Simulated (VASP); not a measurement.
# Si2H6Rh (Fm-3m) in VASP: single point with r2SCAN

Aim: the single point of Si2H6Rh with r2SCAN.

Program: VASP 6.6.1. These are calculated values, not measurements. Logs are shortened: lines on timing, memory, paths and dates and some standing lists are left out, and cuts for length are marked.

## (1) The cell of the first run

It takes space group Fm-3m (No. 225, cubic). Conventional cell: a = 6.792 Å, b = 6.792 Å, c = 6.792 Å, α = 90.00°, β = 90.00°, γ = 90.00°. Within 2.0 Å of Rh (site symmetry m-3m) lie 6 H at 1.51 Å. Si (site symmetry -43m) has 12 H at 2.41 Å and 4 Rh at 2.94 Å within 3.2 Å. Within 2.0 Å of H (site symmetry 4mm) lie 1 Rh at 1.51 Å.

## (2) Single point, r2SCAN

Contents of POSCAR:

```
Si2H6Rh
1.0
    0.0000000000      3.3960090000      3.3960090000
    3.3960090000      0.0000000000      3.3960090000
    3.3960090000      3.3960090000      0.0000000000
Rh Si H
1 2 6
Direct
    0.0000000000      0.0000000000      0.0000000000
    0.2500000000      0.2500000000      0.2500000000
    0.7500000000      0.7500000000      0.7500000000
    0.7770000000      0.2230000000      0.2230000000
    0.2230000000      0.7770000000      0.2230000000
    0.2230000000      0.7770000000      0.7770000000
    0.7770000000      0.2230000000      0.7770000000
    0.2230000000      0.2230000000      0.7770000000
    0.7770000000      0.7770000000      0.2230000000
```

Contents of INCAR.step1:

```
SYSTEM = Si2H6Rh
  PREC = Accurate
  ENCUT = 550
  ISMEAR = -5
  SIGMA = 0.1
  LREAL = .FALSE.
  LASPH = .TRUE.
  NELM = 120
  NBANDS = 24
  GGA = PE
  ALGO = Normal
  EDIFF = 1E-5
  LWAVE = .TRUE.
  LCHARG = .FALSE.
  GGA_COMPAT = .FALSE.
```

Contents of INCAR.step2:

```
SYSTEM = Si2H6Rh
  PREC = Accurate
  ENCUT = 550
  EDIFF = 1E-6
  ISMEAR = -5
  SIGMA = 0.1
  LREAL = .FALSE.
  LASPH = .TRUE.
  NELM = 120
  ALGO = Normal
  ISIF = 2
  LWAVE = .FALSE.
  LCHARG = .TRUE.
  METAGGA = R2SCAN
  LMIXTAU = .TRUE.
  LELF = .TRUE.
  LVHAR = .TRUE.
  NBANDS = 24
  ISTART = 1
  GGA_COMPAT = .FALSE.
```

Contents of KPOINTS:

```
regular mesh
0
G
  8 8 8
  0 0 0
```

Potentials or basis: VASP PAW PBE potentials, release 64 (Rh_pv, Si, H).

On the command line:

```bash
$ cat potpaw_PBE.64/Rh_pv/POTCAR potpaw_PBE.64/Si/POTCAR potpaw_PBE.64/H/POTCAR > POTCAR
$ cp INCAR.step1 INCAR
$ mpirun -np 1 vasp_std > vasp.out
$ cp INCAR.step2 INCAR
$ mpirun -np 1 vasp_std > vasp.out
```

OUTCAR:

```text
SYSTEM = Si2H6Rh
   PREC = Accurate
   ENCUT = 550
   EDIFF = 1E-6
   ISMEAR = -5
   LREAL = .FALSE.
   LASPH = .TRUE.
   NELM = 120
   ISIF = 2
   METAGGA = R2SCAN
   ISTART = 1

 ion  position               nearest neighbor table
   1  0.000  0.000  0.000-   4 1.51   5 1.51   6 1.51   7 1.51   8 1.51   9 1.51   2 2.94   3 2.94
                             3 2.94   3 2.94   3 2.94   2 2.94   2 2.94   2 2.94
   2  0.250  0.250  0.250-   1 2.94   1 2.94   1 2.94   1 2.94
   3  0.750  0.750  0.750-   1 2.94   1 2.94   1 2.94   1 2.94
   4  0.777  0.223  0.223-   1 1.51
   5  0.223  0.777  0.223-   1 1.51
   6  0.223  0.777  0.777-   1 1.51
   7  0.777  0.223  0.777-   1 1.51
   8  0.223  0.223  0.777-   1 1.51
   9  0.777  0.777  0.223-   1 1.51

  LATTYP: Found a face centered cubic cell.
 ALAT       =     6.7920180000

  Lattice vectors:

 A1 = (   0.0000000000,   3.3960090000,   3.3960090000)
 A2 = (   3.3960090000,   0.0000000000,   3.3960090000)
 A3 = (   3.3960090000,   3.3960090000,   0.0000000000)

Analysis of symmetry for initial positions (statically):
=====================================================================
 Subroutine PRICEL returns:
 Original cell was already a primitive cell.

 Routine SETGRP: Setting up the symmetry group for a
 face centered cubic supercell.

 Subroutine GETGRP returns: Found 48 space group operations
 (whereof 48 operations were pure point group operations)
 out of a pool of 48 trial point group operations.

The static configuration has the point symmetry O_h .

Analysis of symmetry for dynamics (positions and initial velocities):
=====================================================================
 Subroutine PRICEL returns:
 Original cell was already a primitive cell.

 Routine SETGRP: Setting up the symmetry group for a
 face centered cubic supercell.

 Subroutine GETGRP returns: Found 48 space group operations
 (whereof 48 operations were pure point group operations)
 out of a pool of 48 trial point group operations.

The dynamic configuration has the point symmetry O_h .

 Subroutine INISYM returns: Found 48 space group operations
 (whereof 48 operations are pure point group operations),
 and found     1 'primitive' translations

----------------------------------------------------------------------------------------

                                     Primitive cell

  volume of cell :      78.3315

  direct lattice vectors                    reciprocal lattice vectors
[... 112 lines left out ...]
   TEBEG  =    0.0;   TEEND  =   0.0 temperature during run
   PSTRESS=    0.0 pullay stress
   NELECT =      29.0000    total number of electrons
   NUPDOWN=      -1.0000    fix difference up-down
   EMIN   =  10.00;   EMAX   =-10.00  energy-range for DOS
   EFERMI =   0.00;   METHOD = LEGACY
   ISMEAR =    -5;   SIGMA  =   0.10  broadening in eV -4-tet -1-fermi 0-gaus
   EFERMI_NEDOS =   21; number of points for ismear=-14 and -15
   IALGO  =     38    algorithm
   IMIX   =      4    mixing-type and parameters
     AMIX     =   0.40;   BMIX     =  1.00
     AMIX_MAG =   1.60;   BMIX_MAG =  1.00
  volume/ion in A,a.u.               =       8.70        58.73
  Fermi-wavevector in a.u.,A,eV,Ry     =   1.175516  2.221404 18.801056  1.381839
  Thomas-Fermi vector in A             =   2.311896
   LORBIT       =      0    0 simple, 1 ext, 2 COOP (PROOUT), +10 PAW based schemes
   METAGGA = R2SCAN    functional components
   LHFCALC =     F    Hartree Fock is set to
   AEXX    =    0.0000 exact exchange contribution
   IVDW    =     0    specifies the selected vdW correction
   LEPSILON=     F    determine dielectric tensor
   LRPA    =     F    only Hartree local field effects (RPA)
 non-spin polarized calculation
 Fermi weights with tetrahedron method with Bloechl corrections
  energy-cutoff  :      550.00
  volume of cell :       78.33
 maximum number of plane-waves:      2305
 NGX is ok and might be reduce to    40

 number of electron      28.9999998 magnetization

 Free energy of the ion-electron system (eV)
  ---------------------------------------------------
  ext. energy  EPLUGINS =         0.00000000
  ---------------------------------------------------
  free energy    TOTEN  =       -55.10238523 eV

  energy without entropy =      -55.10238523  energy(sigma->0) =      -55.10238523

 E-fermi :   6.6338     XC(G=0): -10.8839

 val. band max:        6.6382912897   @ k =   0.3750   0.2500   0.0000
 cond. band min:       6.4894159344   @ k =   0.5000   0.0000   0.0000
 fundamental gap:     -0.1488753553
 Fermi energy:         6.6337920400

 k-point     1 :       0.0000    0.0000    0.0000
  band No.  band energies     occupation
      1     -43.4712      2.00000
      2     -43.4712      2.00000
      3     -43.4712      2.00000
      4      -6.9617      2.00000
      5      -2.1591      2.00000
      6      -2.1591      2.00000
[... 637 lines left out ...]
     23      14.4042      0.00000
     24      15.1375      0.00000

 [... further k-points ...]

------------------------ aborting loop because EDIFF is reached ----------------------------------------

  FORCE on cell =-STRESS in cart. coord.  units (eV):
  Direction    XX          YY          ZZ          XY          YZ          ZX
  --------------------------------------------------------------------------------------
  -------------------------------------------------------------------------------------
  Total       10.0349840     10.0349840     10.0349840      0.0000000      0.0000000     -0.0000000
  in kB      205.2535959    205.2535959    205.2535959      0.0000000      0.0000000     -0.0000000
  external PRESSURE =     205.2535959 kB  Pullay stress =       0.0000000 kB

 VOLUME and BASIS-vectors are now :
 -----------------------------------------------------------------------------
  energy-cutoff  :      550.00
  volume of cell :       78.33
      direct lattice vectors                 reciprocal lattice vectors
     0.000000000  3.396009000  3.396009000    -0.147231648  0.147231648  0.147231648
     3.396009000  0.000000000  3.396009000     0.147231648 -0.147231648  0.147231648
     3.396009000  3.396009000  0.000000000     0.147231648  0.147231648 -0.147231648

 POSITION                                       TOTAL-FORCE (eV/Angst)
 -----------------------------------------------------------------------------------
      0.00000      0.00000      0.00000        -0.000000     -0.000000      0.000000
      1.69800      1.69800      1.69800         0.000000      0.000000      0.000000
      5.09401      5.09401      5.09401         0.000000     -0.000000      0.000000
      1.51462      3.39601      3.39601         3.158309     -0.000000      0.000000
      3.39601      1.51462      3.39601        -0.000000      3.158309      0.000000
      5.27740      3.39601      3.39601        -3.158309     -0.000000      0.000000
      3.39601      5.27740      3.39601        -0.000000     -3.158309      0.000000
      3.39601      3.39601      1.51462        -0.000000     -0.000000      3.158309
      3.39601      3.39601      5.27740        -0.000000     -0.000000     -3.158309
 -----------------------------------------------------------------------------------
    total drift:                               -0.000000      0.000000     -0.000000

  FREE ENERGIE OF THE ION-ELECTRON SYSTEM (eV)
  ---------------------------------------------------
  free  energy   TOTEN  =       -55.1023852283 eV

  energy  without entropy=      -55.1023852283  energy(sigma->0) =      -55.10238523
```

OUTCAR.step1:

```text
SYSTEM = Si2H6Rh
   PREC = Accurate
   ENCUT = 550
   ISMEAR = -5
   LREAL = .FALSE.
   LASPH = .TRUE.
[... 900 lines left out ...]
      3.39601      5.27740      3.39601         0.000000     -3.250597      0.000000
      3.39601      3.39601      1.51462         0.000000     -0.000000      3.250597
      3.39601      3.39601      5.27740         0.000000     -0.000000     -3.250597
 -----------------------------------------------------------------------------------
    total drift:                               -0.000000      0.000000      0.000000

  FREE ENERGIE OF THE ION-ELECTRON SYSTEM (eV)
  ---------------------------------------------------
  free  energy   TOTEN  =       -31.7988429004 eV

  energy  without entropy=      -31.7988429004  energy(sigma->0) =      -31.79884290
```

OSZICAR.step1:

```text
N       E                     dE             d eps       ncg     rms          rms(c)
DAV:   1     0.134409938575E+03    0.13441E+03   -0.15255E+04  1592   0.112E+03
DAV:   2    -0.284686720796E+02   -0.16288E+03   -0.15425E+03  1624   0.263E+02
DAV:   3    -0.334342703855E+02   -0.49656E+01   -0.48938E+01  1728   0.442E+01
DAV:   4    -0.334827752566E+02   -0.48505E-01   -0.48277E-01  1544   0.457E+00
DAV:   5    -0.334837421501E+02   -0.96689E-03   -0.96424E-03  1800   0.648E-01    0.233E+01
DAV:   6    -0.321055413510E+02    0.13782E+01   -0.19894E+00  1464   0.121E+01    0.849E+00
DAV:   7    -0.318643414593E+02    0.24120E+00   -0.11485E+00  1592   0.766E+00    0.436E+00
DAV:   8    -0.318032947654E+02    0.61047E-01   -0.35486E-01  1544   0.516E+00    0.970E-01
DAV:   9    -0.317988587869E+02    0.44360E-02   -0.18889E-02  1512   0.974E-01    0.447E-01
DAV:  10    -0.317987669570E+02    0.91830E-04   -0.16107E-03  1688   0.210E-01    0.946E-02
DAV:  11    -0.317988576156E+02   -0.90659E-04   -0.11989E-04  1528   0.688E-02    0.226E-02
DAV:  12    -0.317988402596E+02    0.17356E-04   -0.26968E-05  1424   0.452E-02    0.733E-03
DAV:  13    -0.317988429004E+02   -0.26407E-05   -0.13010E-06   848   0.933E-03
   1 F= -.31798843E+02 E0= -.31798843E+02  d E =0.000000E+00
```

Wall time 4.6 min (1 thread of Intel Xeon 8481C, shared host); peak memory 0.29 GiB.

Results:

- Free energy: -55.1024 eV
- Pressure: 20.5 GPa
- Largest force: 3.158 eV/Å
- Band gap on the k mesh: zero (an odd number of electrons rules out a gap without spin polarisation)

Forces in eV/Å, atoms in the order of the input:
```
Rh   0.000  0.000  0.000
Si   0.000  0.000  0.000
Si   0.000  0.000  0.000
H    3.158  0.000  0.000
H    0.000  3.158  0.000
H   -3.158  0.000  0.000
H    0.000 -3.158  0.000
H    0.000  0.000  3.158
H    0.000  0.000 -3.158
```

Levels at points of the mesh, in eV from the Fermi level:
| k point | band 12 | band 13 | band 14 | band 15 | band 16 | band 17 | band 18 | band 19 |
| --- | --- | --- | --- | --- | --- | --- | --- | --- |
| (0.00, 0.00, 0.00) | -4.81 | -4.81 | -1.26 | -0.12 | -0.12 | -0.12 | 0.38 | 0.38 |
| (0.50, 0.00, 0.00) | -5.29 | -3.83 | -2.72 | -0.14 | -0.14 | 1.15 | 1.15 | 3.42 |
| (0.50, 0.50, 0.00) | -4.98 | -2.96 | -0.96 | -0.66 | 2.65 | 2.65 | 2.79 | 2.92 |

Caveat: the cell stands under pressure; the PAW data sets were made with another functional, which shifts forces and pressure a little; an odd number of electrons without spin polarisation forces a metal; a magnetic or distorted state may lie lower; tetrahedron occupations give inexact forces and stress in metals.
